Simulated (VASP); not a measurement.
# AlNi2 (Cmcm) in VASP: relaxation of cell and atoms with PBE

Aim: the relaxation of cell and atoms of AlNi2 with PBE.

All numbers are computed with VASP 6.6.1; they aren't measurements. Logs are shortened: lines on timing, memory, paths and dates and some standing lists are left out, and cuts for length are marked.

## Step 1: The cell of the first run

Symmetry: Cmcm, No. 63, orthorhombic system. Conventional cell: a = 7.357 Å, b = 4.248 Å, c = 4.571 Å, α = 90.00°, β = 90.00°, γ = 90.00°. Al (site symmetry m2m) has 10 Ni at 2.45 to 2.69 Å and 2 Al at 2.69 Å within 3.2 Å. Within 3.2 Å of Ni (site symmetry m) lie 5 Al at 2.45 to 2.69 Å and 7 Ni at 2.45 to 2.69 Å.

## Step 2: Relaxation of cell and atoms, PBE, collinear spin, antiferromagnetic start

Contents of INCAR:

```
PREC = Accurate
ENCUT = 600
EDIFF = 1E-7
ISMEAR = 0
SIGMA = 0.1
LREAL = F
LASPH = T
NELM = 150
ALGO = Normal
ISIF = 3
LWAVE = F
LCHARG = F
ISPIN = 2
MAGMOM = 0 0 2 -2 2 -2
LORBIT = 11
LMAXMIX = 4
GGA = PE
IBRION = 2
NSW = 90
EDIFFG = -0.04
```

Contents of KPOINTS:

```
Automatic mesh
0
Gamma
  6 6 4
```

Contents of POSCAR:

```
AlNi2
1.0
    3.6786683700     -2.1238801700      0.0000000000
    3.6786683700      2.1238801700      0.0000000000
    0.0000000000      0.0000000000      4.5713530500
Al Ni
2 4
Direct
    0.6666666700      0.3333333300      0.7500000000
    0.3333333300      0.6666666700      0.2500000000
    0.0000000000      0.6666666700      0.7500000000
    0.3333333300      0.0000000000      0.7500000000
    0.6666666700      0.0000000000      0.2500000000
    0.0000000000      0.3333333300      0.2500000000
```

Potentials or basis: VASP PAW PBE potentials, release 64 (Al, Ni).

Run with:

```bash
cat potpaw_PBE.64/Al/POTCAR potpaw_PBE.64/Ni/POTCAR > POTCAR
mpirun -np 1 vasp_std > vasp.out
```

OUTCAR:

```text
PREC = Accurate
   ENCUT = 600
   EDIFF = 1E-7
   ISMEAR = 0
   LREAL = F
   LASPH = T
   NELM = 150
   ISIF = 3
   ISPIN = 2
   LORBIT = 11
   GGA = PE
   IBRION = 2
   NSW = 90
   EDIFFG = -0.04

 ion  position               nearest neighbor table
   1  0.667  0.333  0.750-   4 2.45   3 2.45   4 2.45   3 2.45   3 2.45   4 2.45   5 2.69   6 2.69
                             5 2.69   6 2.69   2 2.69   2 2.69
   2  0.333  0.667  0.250-   6 2.45   5 2.45   5 2.45   6 2.45   5 2.45   6 2.45   3 2.69   4 2.69
                             3 2.69   4 2.69   1 2.69   1 2.69
   3  0.000  0.667  0.750-   1 2.45   4 2.45   1 2.45   4 2.45   4 2.45   1 2.45   5 2.69   5 2.69
                             2 2.69   2 2.69   6 2.69   6 2.69
   4  0.333  0.000  0.750-   1 2.45   3 2.45   3 2.45   1 2.45   3 2.45   1 2.45   6 2.69   6 2.69
                             2 2.69   2 2.69   5 2.69   5 2.69
   5  0.667  0.000  0.250-   2 2.45   6 2.45   2 2.45   6 2.45   6 2.45   2 2.45   3 2.69   3 2.69
                             1 2.69   1 2.69   4 2.69   4 2.69
   6  0.000  0.333  0.250-   2 2.45   5 2.45   5 2.45   5 2.45   2 2.45   2 2.45   4 2.69   4 2.69
                             1 2.69   1 2.69   3 2.69   3 2.69

  LATTYP: Found a hexagonal cell.
 ALAT       =     4.2477603455
 C/A-ratio  =     1.0761796048

  Lattice vectors:

 A1 = (  -3.6786683700,  -2.1238801700,   0.0000000000)
 A2 = (   3.6786683700,  -2.1238801700,   0.0000000000)
 A3 = (   0.0000000000,   0.0000000000,   4.5713530500)

Analysis of symmetry for initial positions (statically):
=====================================================================
 Subroutine PRICEL returns:
 Original cell was already a primitive cell.

 Routine SETGRP: Setting up the symmetry group for a
 hexagonal supercell.

 Subroutine GETGRP returns: Found  8 space group operations
 (whereof  4 operations were pure point group operations)
 out of a pool of 24 trial point group operations.

The static configuration has the point symmetry C_2h.
 The point group associated with its full space group is D_2h.

Analysis of symmetry for dynamics (positions and initial velocities):
=====================================================================
 Subroutine PRICEL returns:
 Original cell was already a primitive cell.

 Routine SETGRP: Setting up the symmetry group for a
 hexagonal supercell.

 Subroutine GETGRP returns: Found  8 space group operations
 (whereof  4 operations were pure point group operations)
 out of a pool of 24 trial point group operations.

The dynamic configuration has the point symmetry C_2h.
 The point group associated with its full space group is D_2h.

Analysis of structural, dynamic, and magnetic symmetry:
=====================================================================
 Subroutine PRICEL returns:
 Original cell was already a primitive cell.

[... 157 lines left out ...]

 number of electron      46.0000024 magnetization       0.0000000

 number of electron      46.0000024 magnetization      -0.0000000

 Free energy of the ion-electron system (eV)
  ---------------------------------------------------
  ext. energy  EPLUGINS =         0.00000000
  ---------------------------------------------------
  free energy    TOTEN  =       -31.50876344 eV

  energy without entropy =      -31.47909071  energy(sigma->0) =      -31.49392707

------------------------ aborting loop because EDIFF is reached ----------------------------------------

  FORCE on cell =-STRESS in cart. coord.  units (eV):
  Direction    XX          YY          ZZ          XY          YZ          ZX
  --------------------------------------------------------------------------------------
  -------------------------------------------------------------------------------------
  Total        3.7610314      4.0391197     -6.7709602      0.0000000     -0.0000000      0.0000000
  in kB       84.3571956     90.5945138   -151.8677060      0.0000000     -0.0000000      0.0000000
  external PRESSURE =       7.6946678 kB  Pullay stress =       0.0000000 kB
[... 105 lines left out ...]
  FREE ENERGIE OF THE ION-ELECTRON SYSTEM (eV)
  ---------------------------------------------------
  free  energy   TOTEN  =       -32.0210282950 eV

  energy  without entropy=      -31.9956009724  energy(sigma->0) =      -32.00831463

[... ionic steps 4 to 10 ...]

--------------------------------------- Ionic step       11  -------------------------------------------

 number of electron      45.9999990 magnetization      -0.0000000

 number of electron      45.9999990 magnetization       0.0000000
[... 81 lines left out ...]
 number of electron      45.9999995 magnetization       0.0000000

 number of electron      45.9999995 magnetization      -0.0000000

 Free energy of the ion-electron system (eV)
  ---------------------------------------------------
  ext. energy  EPLUGINS =         0.00000000
  ---------------------------------------------------
  free energy    TOTEN  =       -32.10204611 eV

  energy without entropy =      -32.08043083  energy(sigma->0) =      -32.09123847

 E-fermi :   9.4516     XC(G=0): -12.3819

 val. band max:        9.4490623143   @ k =  -0.1667   0.1667   0.2500
 cond. band min:       9.4571026845   @ k =   0.3333   0.3333   0.2500
 fundamental gap:      0.0080403702
 Fermi energy:         9.4515679114

 spin component 1

 k-point     1 :       0.0000    0.0000    0.0000
  band No.  band energies     occupation
      1      -0.8036      1.00000
      2       4.8164      1.00000
      3       5.5742      1.00000
      4       5.6173      1.00000
      5       6.0414      1.00000
      6       6.3334      1.00000
[... 709 lines left out ...]
     26      11.2407      0.00000
     27      13.5016      0.00000

 [... further k-points ...]

 spin component 2

 k-point     1 :       0.0000    0.0000    0.0000
  band No.  band energies     occupation
      1      -0.8036      1.00000
      2       4.8164      1.00000
      3       5.5742      1.00000
      4       5.6173      1.00000
      5       6.0414      1.00000
      6       6.3334      1.00000
[... 744 lines left out ...]
  FREE ENERGIE OF THE ION-ELECTRON SYSTEM (eV)
  ---------------------------------------------------
  free  energy   TOTEN  =       -32.1020461112 eV

  energy  without entropy=      -32.0804308305  energy(sigma->0) =      -32.09123847

 reached required accuracy - stopping structural energy minimisation

 total charge

# of ion       s       p       d       tot
------------------------------------------
    1        0.394   0.409   0.000   0.803
    2        0.394   0.409   0.000   0.803
    3        0.476   0.494   8.415   9.386
    4        0.476   0.494   8.415   9.386
    5        0.476   0.494   8.415   9.386
    6        0.476   0.494   8.415   9.386
--------------------------------------------------
tot          2.694   2.794  33.661  39.149

 magnetization (x)

# of ion       s       p       d       tot
------------------------------------------
    1        0.000   0.000   0.000   0.000
    2        0.000   0.000   0.000   0.000
    3       -0.000   0.000  -0.000  -0.000
    4        0.000  -0.000   0.000   0.000
    5       -0.000   0.000  -0.000  -0.000
    6        0.000  -0.000   0.000   0.000
--------------------------------------------------
tot          0.000   0.000   0.000   0.000
```

OSZICAR:

```text
N       E                     dE             d eps       ncg     rms          rms(c)
DAV:   1     0.302676615087E+03    0.30268E+03   -0.22774E+04  4212   0.237E+03
DAV:   2    -0.134533325197E+02   -0.31613E+03   -0.30943E+03  4212   0.417E+02
DAV:   3    -0.347708057163E+02   -0.21317E+02   -0.19694E+02  4514   0.137E+02
[... 145 lines left out ...]
DAV:   4    -0.321020341082E+02    0.93940E-03   -0.24611E-03  5452   0.658E-01    0.215E-02
DAV:   5    -0.321020459081E+02   -0.11800E-04   -0.24372E-04  4332   0.225E-01    0.137E-02
DAV:   6    -0.321020459730E+02   -0.64877E-07   -0.82246E-06  6406   0.254E-02    0.887E-03
DAV:   7    -0.321020460897E+02   -0.11675E-06   -0.82296E-07  5204   0.121E-02    0.838E-04
DAV:   8    -0.321020461112E+02   -0.21462E-07   -0.84921E-08  2184   0.520E-03
  13 F= -.32102046E+02 E0= -.32091238E+02  d E =-.224351E-02  mag=    -0.0000
```

It took 31 min on 1 thread of Oxide Virtual Turin-like, shared host; peak memory 0.32 GiB.

What came out:

```
Free energy                                           : -32.1020 eV
Relaxed volume                                        : 11.68 Å³/atom
Relaxed cell                                          : a = 4.448 Å, b = 4.448 Å, c = 4.144 Å, α = 90.00°, β = 90.00°, γ = 58.70°
Space group after relaxing (to 0.1 Å)                 : Cmcm (No. 63)
Energy gained by relaxing                             : 98.9 meV/atom
Ionic steps                                           : 13
Pressure after relaxing                               : 0.2 GPa
Largest force after relaxing                          : 0.037 eV/Å
Band gap on the k mesh                                : zero (filled and empty bands overlap)
Net moment                                            : 0.00 μB per cell
Valence electrons inside the program's atomic spheres : Al 0.80; Ni 9.39
```

Forces on the atoms (eV/Å):
```
Al   0.000 -0.003  0.000
Al   0.000  0.003  0.000
Ni   0.036 -0.010  0.000
Ni  -0.036 -0.010  0.000
Ni   0.036  0.010  0.000
Ni  -0.036  0.010  0.000
```

Step by step:
| step | energy change (eV) | largest force (eV/Å) | pressure (GPa) | volume (Å³) |
| --- | --- | --- | --- | --- |
| 1 | 0.0000 | 0.7099 | 0.77 | 71.43 |
| 2 | -0.4493 | 0.5559 | -3.45 | 71.85 |
| 3 | -0.5123 | 0.5285 | -4.03 | 71.91 |
| 4 | -0.5139 | 0.5263 | -4.04 | 71.92 |
| 5 | -0.5408 | 0.2051 | 4.04 | 68.60 |
| 6 | -0.5538 | 0.3298 | 0.91 | 69.77 |
| 7 | -0.5717 | 0.1436 | 0.56 | 69.94 |
| 8 | -0.5785 | 0.1429 | 0.22 | 70.14 |
| 9 | -0.5857 | 0.0839 | -0.52 | 70.42 |
| 10 | -0.5872 | 0.0844 | -1.05 | 70.63 |
| 11 | -0.5910 | 0.0861 | 0.35 | 70.02 |
| 12 | -0.5910 | 0.0863 | 0.39 | 70.01 |
| 13 | -0.5933 | 0.0370 | 0.23 | 70.06 |

Final structure:
```xyz
6
Lattice="3.8771 -2.1802 0.0000 3.8771 2.1802 0.0000 0.0000 0.0000 4.1440" Properties=species:S:1:pos:R:3 pbc="T T T"
Al    3.8771   -0.8618    3.1080
Al    3.8771    0.8618    1.0360
Ni    2.5715    1.3996    3.1080
Ni    5.1827    1.3996    3.1080
Ni    2.5715   -1.3996    1.0360
Ni    5.1827   -1.3996    1.0360
```

Caveat: the moments typed at the start vanished in this run.
